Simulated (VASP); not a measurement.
Set up this calculation in VASP 6.6.1, as the native input.

```yaml
Task: single point
Functional: PBE
Potentials_or_basis: VASP PAW PBE potentials, release 64 (Bi_d, Se)
Cutoff: 500 eV
k_mesh: 5 × 5 × 5
Occupations: gaussian, width 0.2 eV
Spin: no spin polarisation
Dipole_correction: no
Further_INCAR_settings: ALGO = Normal; EDIFF = 1e-06; NBANDS = 28
```

The structure of BiSe4 lies in POSCAR:

```
BiSe4
1.0
   -1.9429619088      1.9429619088      8.5605614430
    1.9429619088     -1.9429619088      8.5605614430
    1.9429619088      1.9429619088     -8.5605614430
Bi Se
1 4
Direct
    0.0000000000      0.0000000000      0.0000000000
    0.7500000000      0.2500000000      0.5000000000
    0.2500000000      0.7500000000      0.5000000000
    0.4194310252      0.4194310252      0.0000000000
    0.5805689748      0.5805689748      0.0000000000
```

The cell was generated, and may not be a known phase.

The input as run:

INCAR

```
SYSTEM = BiSe4
PREC = Accurate
ENCUT = 500
EDIFF = 1E-6
ISMEAR = 0
SIGMA = 0.2
LREAL = .False.
LASPH = .True.
NELM = 120
ALGO = Normal
ISIF = 2
LWAVE = .False.
LCHARG = .False.
GGA = PE
NBANDS = 28
GGA_COMPAT = .False.
```

KPOINTS

```
Automatic mesh
0
Gamma
  5 5 5
  0 0 0
```

Potentials or basis: VASP PAW PBE potentials, release 64 (Bi_d, Se).

Run with:

```sh
$ cat potpaw_PBE.64/Bi_d/POTCAR potpaw_PBE.64/Se/POTCAR > POTCAR
$ mpirun -np 1 vasp_std > vasp.out
```

Results of the run:

```json
{"Pressure": "0.1 GPa", "Largest force": "0.020 eV/Å", "Band gap on the k mesh": "zero (an odd number of electrons rules out a gap without spin polarisation)"}
```

Caveat: spin-orbit coupling is left out, which moves the levels of the heavy elements; an odd number of electrons without spin polarisation forces a metal; a magnetic or distorted state may lie lower.

It took 5.7 min on 1 thread of Intel Xeon 8481C (shared host), peak memory 0.65 GiB.
